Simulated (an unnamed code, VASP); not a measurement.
# CO2: VASP beside the unnamed code

```
CELL_PARAMETERS angstrom
5.78733 0.00000 0.00000
0.00000 5.78733 0.00000
0.00000 0.00000 5.78733
ATOMIC_POSITIONS crystal
C 0.00000 0.00000 0.00000
C 0.50000 0.00000 0.50000
C 0.50000 0.50000 0.00000
C 0.00000 0.50000 0.50000
O 0.11148 0.11148 0.11148
O 0.38852 0.88852 0.61148
O 0.61148 0.38852 0.88852
O 0.88852 0.61148 0.38852
O 0.88852 0.88852 0.88852
O 0.61148 0.11148 0.38852
O 0.38852 0.61148 0.11148
O 0.11148 0.38852 0.61148
```

Alike in both runs: task single point; functional PBE; k mesh 4 × 4 × 4; occupations gaussian, width 0.05 eV; no spin polarisation.

|  | VASP | unnamed code |
| --- | --- | --- |
| version | VASP 6.6.1 | unnamed code |
| potentials or method | VASP PAW PBE potentials, release 64 (C_h, O_h) | scalar-relativistic, plane waves, PAW |
| plane-wave cutoff (eV) | 1340 | 520 |
| valence electrons in the cell | 64 | 64 |

|  | VASP | unnamed code | unnamed code less VASP |
| --- | --- | --- | --- |
| gap on the k mesh at the Fermi level (eV) | 7.11 | 7.11 | -0.001 |
| least direct gap on the mesh (eV) | 7.11 | 7.11 | -0.001 |
| pressure (GPa) | 15.9 | 16.0 | +0.03 |
| rms of the force components (eV/Å) | 3.028 | 2.984 | -0.0444 |

Atom by atom the forces differ by 0.044 eV/Å (rms over components).

Cost of the runs:

|  | VASP | unnamed code |
| --- | --- | --- |
| wall time | not given | 2.3 s |
| run on | 1 core | 2 threads |
| processor | Intel Xeon Platinum 8488C (Sapphire Rapids) | Intel Xeon 6975P-C (Granite Rapids) |
| launch command | `mpirun -np 1 vasp_std > vasp.out` | `dft run input.yaml --threads 2 --pin off --max-ram 4096MiB --backend cpu --events-out ev --progress --plain --runs-dir out` |

Each time is that of a single run on a host shared with other jobs, which can slow it. A time includes anything else that the run computed. The unnamed code was a development build. These times show the scale of the cost.
